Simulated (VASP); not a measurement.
A run of VASP 6.6.1 is set up as follows.

INCAR

```
SYSTEM = BAs
ALGO = Normal
EDIFF = 1E-6
ENCUT = 520
GGA = PE
ISIF = 2
ISMEAR = -1
LASPH = .True.
LCHARG = .False.
LREAL = .False.
LWAVE = .False.
NBANDS = 11
NELM = 60
PREC = Accurate
SIGMA = 0.02
```

KPOINTS

```
k-points
0
Gamma
  10 10 10
  0 0 0
```

Contents of POSCAR:

```
BAs
1.0
    0.0584434452      2.3785550211      2.3785550211
    2.3785550211      0.0584434452      2.3785550211
    2.3785550211      2.3785550211      0.0584434452
B As
1 1
Direct
    0.0011311445      0.0011311445      0.0011311445
    0.2488688555      0.2488688555      0.2488688555
```

Potentials or basis: VASP PAW PBE potentials, release 64 (B, As).

The run is started by

```sh
$ cat potpaw_PBE.64/B/POTCAR potpaw_PBE.64/As/POTCAR > POTCAR
$ mpirun -np 1 vasp_std > vasp.out
```

Problem. What does it give for the largest force?

Solution. 0.046 eV/Å.

Problem. Predict the pressure.

Solution. 11.6 GPa.

Problem. What does it give for the band gap on the k mesh?

Solution. 0.95 eV, indirect (least direct gap 2.71 eV).

Forces on the atoms (eV/Å):
```
B    0.026  0.026  0.026
As  -0.026 -0.026 -0.026
```

Caveat: the cell differs from its parent crystal (epitaxial 111 strain -3.0%). A k mesh can miss the band edges.

The PBE single point behind this (2 atoms in its input) needed 51 s on one MPI rank of Intel Xeon 8259CL. The host was shared with other jobs.
